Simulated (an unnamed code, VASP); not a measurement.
Si2W: VASP beside the unnamed code

```
Si W
1.0
     4.61685    0.00000    0.00000
    -2.30843    3.99831    0.00000
     0.00000    0.00000    6.65322
Si W
6 3
Cartesian
  2.3084 2.6899 3.3266
  -1.1753 3.3441 5.5444
  1.1753 3.3441 1.1089
  0.0000 1.3085 3.3266
  3.4837 0.6542 5.5444
  1.1332 0.6542 1.1089
  -1.1542 1.9992 1.1089
  1.1542 1.9992 5.5444
  2.3084 0.0000 3.3266
```

Alike in both runs: task single point; functional PBEsol; k mesh 6 × 6 × 4; occupations gaussian, width 0.1 eV; no spin polarisation.

```csv
,VASP,unnamed code
version,VASP 6.6.1,unnamed code
potentials or method,"VASP PAW PBE potentials, release 64 (Si, W_sv)","scalar-relativistic, plane waves, PAW"
plane-wave cutoff (eV),520,420
valence electrons in the cell,66,66
```

|  | VASP | unnamed code | unnamed code less VASP |
| --- | --- | --- | --- |
| gap on the k mesh at the Fermi level (eV) | 0.01 | 0.01 | -0.001 |
| least direct gap on the mesh (eV) | 0.63 | 0.63 | -0.001 |
| pressure (GPa) | -5.3 | -5.6 | -0.24 |
| traceless stress, the component that is largest in VASP (GPa) | -0.02 | -0.06 | -0.036 |
| rms of the force components (eV/Å) | 0.016 | 0.017 | +0.0010 |

VASP's potentials were made for PBE, not for PBEsol, and the unnamed code warns of the same on its side. Atom by atom the forces differ by 0.001 eV/Å (rms over components). The functional is the same, so the differences come from potentials, cutoffs and numerics.

Neither program's run includes spin-orbit coupling.

Time and hardware:

- unnamed code: 0.88 s of wall time on 8 threads of an Intel Xeon 6975P-C (Granite Rapids), started by `dft run input.yaml --threads 8 --pin off --max-ram 24576MiB --backend cpu --events-out ev --progress --plain --runs-dir out`.

Each run was timed once on a shared host, so it is rough. A time includes anything else that the run computed. The unnamed code was a development build.
